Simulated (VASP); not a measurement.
Input of a VASP 6.6.1 run:

The input INCAR:

```
ALGO     = All            # electronic algorithm
EDIFF    = 1E-6           # SCF threshold, eV
ENCUT    = 800            # plane-wave cutoff, eV
GGA      = PE             # functional
GGA_COMPAT= False        
ISEARCH  = 1            
ISIF     = 2              # what is computed and relaxed
ISMEAR   = 0              # smearing method
KPAR     = 4            
LASPH    = True           # aspherical terms in the spheres
LCHARG   = True           # write CHGCAR
LMAXMIX  = 6              # l up to which the mixer works
LREAL    = False          # projectors in reciprocal space
LVHAR    = True         
LWAVE    = False          # write WAVECAR
NBANDS   = 32             # bands
NELM     = 300            # most SCF steps
PREC     = Accurate       # precision mode
SIGMA    = 0.1            # smearing width, eV
```

The input KPOINTS:

```
k-points
0
Gamma
  4 4 4
```

File POSCAR:

```
Pr2F3
1.0
    3.8631812200      0.0000000000      0.0000000000
    0.0000000000      3.8631812200      0.0000000000
    0.0000000000      0.0000000000      7.2153254100
Pr F
2 3
Direct
    0.5000000000      0.5000000000      0.2762724200
    0.5000000000      0.5000000000      0.7237275800
    0.0000000000      0.0000000000      0.3254997500
    0.0000000000      0.0000000000      0.6745002500
    0.0000000000      0.0000000000      0.0000000000
```

Potentials or basis: VASP PAW PBE potentials, release 64 (Pr, F).

Run with:

```sh
$ cat potpaw_PBE.64/Pr/POTCAR potpaw_PBE.64/F/POTCAR > POTCAR
$ mpirun -np 4 vasp_std > vasp.out
```

Predict the pressure.

-9.6 GPa.

What does it give for the largest force?

0.587 eV/Å.

Stress tensor (GPa, compression positive):
```
-16.91   0.00   0.00
  0.00 -16.91   0.00
  0.00   0.00   5.11
```

Caveat: the k points lie up to 0.41 Å⁻¹ apart, too coarse for converged energies and pressures of a metal; spin-orbit coupling is left out, which moves the levels of the heavy elements; an odd number of electrons without spin polarisation forces a metal; a magnetic or distorted state may lie lower; the run has no spin polarisation; semilocal functionals describe open f shells poorly, which spoils levels, moments and volumes. Spin polarisation is off, so any magnetic state and its effect on volume and gap are missing.

Time and hardware: the PBE single point behind this (5 atoms in its input) needed 8.4 min of wall time on 4 MPI ranks of Intel Xeon Platinum 8375C (Ice Lake). The host was shared with other jobs, which can slow a run.
